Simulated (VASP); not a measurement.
# SnTeS: single point with PBE

System: SnTeS, a slab with vacuum.

```
CELL_PARAMETERS angstrom
3.65719 0.00000 0.00000
-1.82860 3.16722 0.00000
0.00000 0.00000 31.91156
ATOMIC_POSITIONS crystal
Sn 0.33333 0.66667 0.29085
S 0.66667 0.33333 0.33838
Te 0.66667 0.33333 0.21686
```

| Quantity | Value |
| --- | --- |
| Program | VASP 6.6.1 |
| Task | single point |
| Functional | PBE |
| Potentials or basis | VASP PAW PBE potentials, release 64 (Sn_d, S, Te) |
| Cutoff | 520 eV |
| k mesh | 12 × 12 × 1 |
| Occupations | fermi-dirac, width 0.02 eV |
| Spin | no spin polarisation |

```yaml
Largest_force: 0.279 eV/Å
Band_gap_on_the_k_mesh: zero (bands 13 and 14 overlap by 1.91 eV)
```

Forces on the atoms (eV/Å):
```
Sn   0.000  0.000 -0.075
S    0.000  0.000  0.279
Te   0.000  0.000 -0.204
```

Levels at points of the mesh, in eV from the Fermi level:
```csv
k point,band 9,band 10,band 11,band 12,band 13,band 14,band 15,band 16,band 17,band 18
"(0.00, 0.00, 0.00)",-2.77,-1.47,-1.47,0.30,1.48,1.48,3.36,4.41,4.41,4.83
"(0.50, 0.00, 0.00)",-4.52,-4.15,-2.64,-1.34,-0.75,-0.06,1.76,3.76,4.47,5.52
```

It took 4.6 min on 1 thread of Intel(R) Xeon(R) Platinum 8488C (Sapphire Rapids) (shared host), peak memory 0.54 GiB.

Caveat: spin-orbit coupling is left out, which moves the levels of the heavy elements.
